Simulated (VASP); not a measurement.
# CmAs (Fm-3m) in VASP: single point with PBE+U

Aim: the single point of CmAs with PBE+U.

Program: VASP 6.6.1. These are calculated values, not measurements. Logs are shortened: lines on timing, memory, paths and dates and some standing lists are left out, and cuts for length are marked.

## 1. The cell of the first run

The structure is cubic, space group Fm-3m (No. 225). The conventional cell has a = 5.901 Å, b = 5.901 Å, c = 5.901 Å, α = 90.00°, β = 90.00°, γ = 90.00°. Within 3.9 Å of Cm (site symmetry m-3m) lie 6 As at 2.95 Å. Within 3.9 Å of As (site symmetry m-3m) lie 6 Cm at 2.95 Å.

## 2. Single point, PBE+U, collinear spin

Input file INCAR:

```
SYSTEM = CmAs
  ALGO = Normal
  EDIFF = 1E-6
  ENCUT = 520
  GGA = PE
  ISIF = 2
  ISMEAR = 0
  ISPIN = 2
  LASPH = .True.
  LCHARG = .True.
  LDAU = .True.
  LDAUJ = 0 0
  LDAUL = 3 -1
  LDAUPRINT = 1
  LDAUTYPE = 2
  LDAUU = 4 0
  LELF = .True.
  LMAXMIX = 6
  LORBIT = 11
  LREAL = .False.
  LVHAR = .True.
  LWAVE = .False.
  MAGMOM = 7 0
  NBANDS = 22
  NELM = 150
  PREC = Accurate
  SIGMA = 0.05
```

Input file KPOINTS:

```
k-points
0
Gamma
  8 8 8
  0 0 0
```

Input file POSCAR:

```
CmAs
1.0
    0.0000000000      2.9504988144      2.9504988144
    2.9504988144      0.0000000000      2.9504988144
    2.9504988144      2.9504988144      0.0000000000
Cm As
1 1
Direct
    0.5000000000      0.5000000000      0.5000000000
    0.0000000000      0.0000000000      0.0000000000
```

Potentials or basis: VASP PAW PBE potentials, release 64 (Cm, As).

The run is started by

```sh
cat potpaw_PBE.64/Cm/POTCAR potpaw_PBE.64/As/POTCAR > POTCAR
mpirun -np 1 vasp_std > vasp.out
```

OUTCAR:

```text
SYSTEM = CmAs
   EDIFF = 1E-6
   ENCUT = 520
   GGA = PE
   ISIF = 2
   ISMEAR = 0
   ISPIN = 2
   LASPH = .True.
   LORBIT = 11
   LREAL = .False.
   NELM = 150
   PREC = Accurate

 ion  position               nearest neighbor table
   1  0.500  0.500  0.500-   2 2.95   2 2.95   2 2.95   2 2.95   2 2.95   2 2.95
   2  0.000  0.000  0.000-   1 2.95   1 2.95   1 2.95   1 2.95   1 2.95   1 2.95

  LATTYP: Found a face centered cubic cell.
 ALAT       =     5.9009976288

  Lattice vectors:

 A1 = (   0.0000000000,   2.9504988144,   2.9504988144)
 A2 = (   2.9504988144,   0.0000000000,   2.9504988144)
 A3 = (   2.9504988144,   2.9504988144,   0.0000000000)

Analysis of symmetry for initial positions (statically):
=====================================================================
 Subroutine PRICEL returns:
 Original cell was already a primitive cell.

 Routine SETGRP: Setting up the symmetry group for a
 face centered cubic supercell.

 Subroutine GETGRP returns: Found 48 space group operations
 (whereof 48 operations were pure point group operations)
 out of a pool of 48 trial point group operations.

The static configuration has the point symmetry O_h .

Analysis of symmetry for dynamics (positions and initial velocities):
=====================================================================
 Subroutine PRICEL returns:
 Original cell was already a primitive cell.

 Routine SETGRP: Setting up the symmetry group for a
 face centered cubic supercell.

 Subroutine GETGRP returns: Found 48 space group operations
 (whereof 48 operations were pure point group operations)
 out of a pool of 48 trial point group operations.

The dynamic configuration has the point symmetry O_h .

Analysis of structural, dynamic, and magnetic symmetry:
=====================================================================
 Subroutine PRICEL returns:
 Original cell was already a primitive cell.

 Routine SETGRP: Setting up the symmetry group for a
 face centered cubic supercell.

 Subroutine GETGRP returns: Found 48 space group operations
 (whereof 48 operations were pure point group operations)
 out of a pool of 48 trial point group operations.

The overall configuration has the point symmetry O_h .

 Subroutine INISYM returns: Found 48 space group operations
 (whereof 48 operations are pure point group operations),
 and found     1 'primitive' translations

----------------------------------------------------------------------------------------

                                     Primitive cell

  volume of cell :      51.3708

  direct lattice vectors                    reciprocal lattice vectors
     0.000000000  2.950498814  2.950498814    -0.169462871  0.169462871  0.169462871
     2.950498814  0.000000000  2.950498814     0.169462871 -0.169462871  0.169462871
     2.950498814  2.950498814  0.000000000     0.169462871  0.169462871 -0.169462871

  length of vectors
     4.172635439  4.172635439  4.172635439     0.293518303  0.293518303  0.293518303

  position of ions in fractional coordinates (direct lattice)
     0.500000000  0.500000000  0.500000000
     0.000000000  0.000000000  0.000000000

  ion indices of the primitive-cell ions
   primitive index   ion index
                 1           1
                 2           2

----------------------------------------------------------------------------------------

 KPOINTS: k-points

Automatic generation of k-mesh.
 Grid dimensions read from file:
 generate k-points for:    8    8    8

 Generating k-lattice:

  Cartesian coordinates                     Fractional coordinates (reciprocal lattice)
[... 58 lines left out ...]
   ENCUT  =  520.0 eV  38.22 Ry    6.18 a.u.   7.76  7.76  7.76*2*pi/ulx,y,z
   NELM   =    150;   NELMIN=  2; NELMDL= -5     # of ELM steps
   EDIFF  = 0.1E-05   stopping-criterion for ELM
   LREAL  =      F    real-space projection
   EDIFFG = 0.1E-04   stopping-criterion for IOM
   NSW    =      0    number of steps for IOM
   IBRION =     -1    ionic relax: 0-MD 1-quasi-New 2-CG
   NFREE  =      0    steps in history (QN), initial steepest desc. (CG)
   ISIF   =      2    stress and relaxation
   ISYM   =      2    0-nonsym 1-usesym 2-fastsym
   POTIM  = 0.5000    time-step for ionic-motion
   TEBEG  =    0.0;   TEEND  =   0.0 temperature during run
   PSTRESS=    0.0 pullay stress
   NELECT =      23.0000    total number of electrons
   NUPDOWN=      -1.0000    fix difference up-down
   EMIN   =  10.00;   EMAX   =-10.00  energy-range for DOS
   EFERMI =   0.00;   METHOD = LEGACY
   ISMEAR =     0;   SIGMA  =   0.05  broadening in eV -4-tet -1-fermi 0-gaus
   EFERMI_NEDOS =   21; number of points for ismear=-14 and -15
   IALGO  =     38    algorithm
   IMIX   =      4    mixing-type and parameters
     AMIX     =   0.40;   BMIX     =  1.00
     AMIX_MAG =   1.60;   BMIX_MAG =  1.00
  volume/ion in A,a.u.               =      25.69       173.33
  Fermi-wavevector in a.u.,A,eV,Ry     =   1.252407  2.366705 21.341040  1.568522
  Thomas-Fermi vector in A             =   2.386308
   LORBIT       =     11    0 simple, 1 ext, 2 COOP (PROOUT), +10 PAW based schemes
 LDA+U is selected, type is set to LDAUTYPE =  2
   angular momentum for each species LDAUL =     3   -1
   U (eV)           for each species LDAUU =   4.0  0.0
   J (eV)           for each species LDAUJ =   0.0  0.0
   GGA     = PE    functional components
   LHFCALC =     F    Hartree Fock is set to
   AEXX    =    0.0000 exact exchange contribution
   IVDW    =     0    specifies the selected vdW correction
   LEPSILON=     F    determine dielectric tensor
   LRPA    =     F    only Hartree local field effects (RPA)
 spin polarized calculation
 Gauss-broadening in eV      SIGMA  =   0.05
  energy-cutoff  :      520.00
  volume of cell :       51.37
 maximum number of plane-waves:      1411
   NGX = 15   NGY = 15   NGZ = 15

atom =   1  type =  1  l = 3

 onsite density matrix

spin component  1

  0.9885  0.0000 -0.0003 -0.0000  0.0000 -0.0000  0.0000
  0.0000  0.9895  0.0000 -0.0000 -0.0000 -0.0000  0.0000
 -0.0003  0.0000  0.9886  0.0000 -0.0000 -0.0000  0.0000
 -0.0000 -0.0000  0.0000  0.9882  0.0000  0.0000  0.0000
  0.0000 -0.0000 -0.0000  0.0000  0.9886 -0.0000  0.0003
 -0.0000 -0.0000 -0.0000  0.0000 -0.0000  0.9889  0.0000
  0.0000  0.0000  0.0000  0.0000  0.0003  0.0000  0.9885

spin component  2

  0.0138  0.0000  0.0058 -0.0000 -0.0000  0.0000 -0.0000
  0.0000  0.0007 -0.0000  0.0000 -0.0000 -0.0000 -0.0000
  0.0058 -0.0000  0.0108 -0.0000 -0.0000  0.0000  0.0000
 -0.0000  0.0000 -0.0000  0.0183 -0.0000 -0.0000  0.0000
 -0.0000 -0.0000 -0.0000 -0.0000  0.0108  0.0000 -0.0058
  0.0000 -0.0000  0.0000 -0.0000  0.0000  0.0063 -0.0000
 -0.0000 -0.0000  0.0000  0.0000 -0.0058 -0.0000  0.0138

 occupancies and eigenvectors

  o =  0.0007  v =  0.0000  0.0000  0.0000  0.0000  0.0000  0.0000  0.0000 -0.0000 -1.0000 -0.0000 -0.0000 -0.0000 -0.0000 -0.0000      0.0000  0.0000  0.0000  0.0000  0.0000  0.0000  0.0000  0.0000  0.0000  0.0000  0.0000  0.0000  0.0000  0.0000
  o =  0.0063  v =  0.0000  0.0000  0.0000  0.0000  0.0000  0.0000  0.0000 -0.0290  0.0000  0.0375 -0.0000 -0.7897  0.0007 -0.6117      0.0000  0.0000  0.0000  0.0000  0.0000  0.0000  0.0000  0.0000  0.0000  0.0000  0.0000  0.0000  0.0000  0.0000
  o =  0.0063  v =  0.0000  0.0000  0.0000  0.0000  0.0000  0.0000  0.0000 -0.6117 -0.0000  0.7897  0.0000  0.0375 -0.0018  0.0290      0.0000  0.0000  0.0000  0.0000  0.0000  0.0000  0.0000  0.0000  0.0000  0.0000  0.0000  0.0000  0.0000  0.0000
  o =  0.0063  v =  0.0000  0.0000  0.0000  0.0000  0.0000  0.0000  0.0000  0.0011  0.0000 -0.0014 -0.0000 -0.0006 -1.0000 -0.0005      0.0000  0.0000  0.0000  0.0000  0.0000  0.0000  0.0000  0.0000  0.0000  0.0000  0.0000  0.0000  0.0000  0.0000
  o =  0.0183  v =  0.0000  0.0000  0.0000  0.0000  0.0000  0.0000  0.0000 -0.0000 -0.0000 -0.0000 -0.9974 -0.0439  0.0000  0.0566      0.0000  0.0000  0.0000  0.0000  0.0000  0.0000  0.0000  0.0000  0.0000  0.0000  0.0000  0.0000  0.0000  0.0000
  o =  0.0183  v =  0.0000  0.0000  0.0000  0.0000  0.0000  0.0000  0.0000  0.0000  0.0000  0.0000 -0.0717  0.6108  0.0000 -0.7885      0.0000  0.0000  0.0000  0.0000  0.0000  0.0000  0.0000  0.0000  0.0000  0.0000  0.0000  0.0000  0.0000  0.0000
  o =  0.0183  v =  0.0000  0.0000  0.0000  0.0000  0.0000  0.0000  0.0000  0.7906 -0.0000  0.6124 -0.0000 -0.0000  0.0000  0.0000      0.0000  0.0000  0.0000  0.0000  0.0000  0.0000  0.0000  0.0000  0.0000  0.0000  0.0000  0.0000  0.0000  0.0000
  o =  0.9882  v = -0.0001 -0.0000 -0.0001 -0.9229 -0.2358  0.0000  0.3044  0.0000  0.0000  0.0000  0.0000  0.0000  0.0000  0.0000      0.0000  0.0000  0.0000  0.0000  0.0000  0.0000  0.0000  0.0000  0.0000  0.0000  0.0000  0.0000  0.0000  0.0000
  o =  0.9882  v =  0.7906  0.0000  0.6124  0.0001 -0.0003  0.0000  0.0004  0.0000  0.0000  0.0000  0.0000  0.0000  0.0000  0.0000      0.0000  0.0000  0.0000  0.0000  0.0000  0.0000  0.0000  0.0000  0.0000  0.0000  0.0000  0.0000  0.0000  0.0000
  o =  0.9882  v = -0.0004  0.0000 -0.0003  0.3850 -0.5652 -0.0000  0.7296  0.0000  0.0000  0.0000  0.0000  0.0000  0.0000  0.0000      0.0000  0.0000  0.0000  0.0000  0.0000  0.0000  0.0000  0.0000  0.0000  0.0000  0.0000  0.0000  0.0000  0.0000
  o =  0.9889  v = -0.6124  0.0000  0.7906  0.0000  0.0006  0.0058  0.0005  0.0000  0.0000  0.0000  0.0000  0.0000  0.0000  0.0000      0.0000  0.0000  0.0000  0.0000  0.0000  0.0000  0.0000  0.0000  0.0000  0.0000  0.0000  0.0000  0.0000  0.0000
  o =  0.9889  v =  0.0035  0.0000 -0.0045  0.0000 -0.0927  0.9931 -0.0718  0.0000  0.0000  0.0000  0.0000  0.0000  0.0000  0.0000      0.0000  0.0000  0.0000  0.0000  0.0000  0.0000  0.0000  0.0000  0.0000  0.0000  0.0000  0.0000  0.0000  0.0000
  o =  0.9889  v =  0.0009  0.0000 -0.0011  0.0000  0.7851  0.1172  0.6081  0.0000  0.0000  0.0000  0.0000  0.0000  0.0000  0.0000      0.0000  0.0000  0.0000  0.0000  0.0000  0.0000  0.0000  0.0000  0.0000  0.0000  0.0000  0.0000  0.0000  0.0000
  o =  0.9895  v =  0.0000  1.0000 -0.0000 -0.0000 -0.0000 -0.0000 -0.0000  0.0000  0.0000  0.0000  0.0000  0.0000  0.0000  0.0000      0.0000  0.0000  0.0000  0.0000  0.0000  0.0000  0.0000  0.0000  0.0000  0.0000  0.0000  0.0000  0.0000  0.0000

 number of electron      23.0000001 magnetization       6.9883700

 Free energy of the ion-electron system (eV)
  ---------------------------------------------------
  ext. energy  EPLUGINS =         0.00000000
  ---------------------------------------------------
  free energy    TOTEN  =       -24.61447587 eV

  energy without entropy =      -24.61421440  energy(sigma->0) =      -24.61434514

 E-fermi :   7.3534     XC(G=0): -10.5312

 val. band max:        7.3433638565   @ k =   0.2500   0.2500   0.0000
 cond. band min:       7.4665351678   @ k =   0.3750   0.3750   0.0000
 fundamental gap:      0.1231713113
 Fermi energy:         7.3533781040

 spin component 1

 k-point     1 :       0.0000    0.0000    0.0000
  band No.  band energies     occupation
      1     -44.4762      1.00000
      2     -14.1666      1.00000
      3     -14.1666      1.00000
      4     -14.1666      1.00000
      5      -3.6394      1.00000
      6       2.5795      1.00000
[... 1193 lines left out ...]
     21      15.9960      0.00000
     22      18.0081      0.00000

 [... further k-points ...]
[... 5 lines left out ...]
  --------------------------------------------------------------------------------------
  -------------------------------------------------------------------------------------
  Total        0.8353248      0.8353248      0.8353248      0.0000000      0.0000000     -0.0000000
  in kB       26.0525141     26.0525141     26.0525141      0.0000000      0.0000000     -0.0000000
  external PRESSURE =      26.0525141 kB  Pullay stress =       0.0000000 kB

 VOLUME and BASIS-vectors are now :
 -----------------------------------------------------------------------------
  energy-cutoff  :      520.00
  volume of cell :       51.37
      direct lattice vectors                 reciprocal lattice vectors
     0.000000000  2.950498814  2.950498814    -0.169462871  0.169462871  0.169462871
     2.950498814  0.000000000  2.950498814     0.169462871 -0.169462871  0.169462871
     2.950498814  2.950498814  0.000000000     0.169462871  0.169462871 -0.169462871

 POSITION                                       TOTAL-FORCE (eV/Angst)
 -----------------------------------------------------------------------------------
      2.95050      2.95050      2.95050         0.000000      0.000000      0.000000
      0.00000      0.00000      0.00000        -0.000000     -0.000000      0.000000
 -----------------------------------------------------------------------------------
    total drift:                               -0.000000     -0.000000      0.000000

  FREE ENERGIE OF THE ION-ELECTRON SYSTEM (eV)
  ---------------------------------------------------
  free  energy   TOTEN  =       -24.6144758724 eV

  energy  without entropy=      -24.6142144030  energy(sigma->0) =      -24.61434514

 total charge

# of ion       s       p       d       f       tot
--------------------------------------------------
    1        2.156   6.260   0.747   6.978  16.140
    2        1.208   1.652   0.017   0.000   2.877
--------------------------------------------------
tot          3.364   7.911   0.764   6.978  19.018

 magnetization (x)

# of ion       s       p       d       f       tot
--------------------------------------------------
    1        0.020  -0.106   0.144   6.833   6.891
    2       -0.012  -0.109   0.006   0.000  -0.115
--------------------------------------------------
tot          0.008  -0.215   0.150   6.833   6.776
```

It took 2.3 min on 1 thread of AMD EPYC 7R43 (Zen 3), shared host; peak memory 0.22 GiB.

What came out:

- Free energy: -24.6145 eV
- Pressure: 2.6 GPa
- Band gap on the k mesh: zero (filled and empty bands overlap)
- Net moment: 6.99 μB per cell
- Site moments: Cm +6.89; As -0.12 μB
- Valence electrons inside the program's atomic spheres: Cm 16.14; As 2.88

Eigenvalues of the final occupation matrices:
```
    site  spin  trace                         eigenvalues
site 1 f     1   6.92  0.99 0.99 0.99 0.99 0.99 0.99 0.99
site 1 f     2   0.07  0.00 0.01 0.01 0.01 0.02 0.02 0.02
```

Caveat: the magnetic or orbital state may not be the lowest; spin-orbit coupling is left out, which moves the levels of the heavy elements; the U is typed as a test and isn't derived for this compound.

The gap in the log of VASP goes by the Fermi energy; the results here count the filled bands.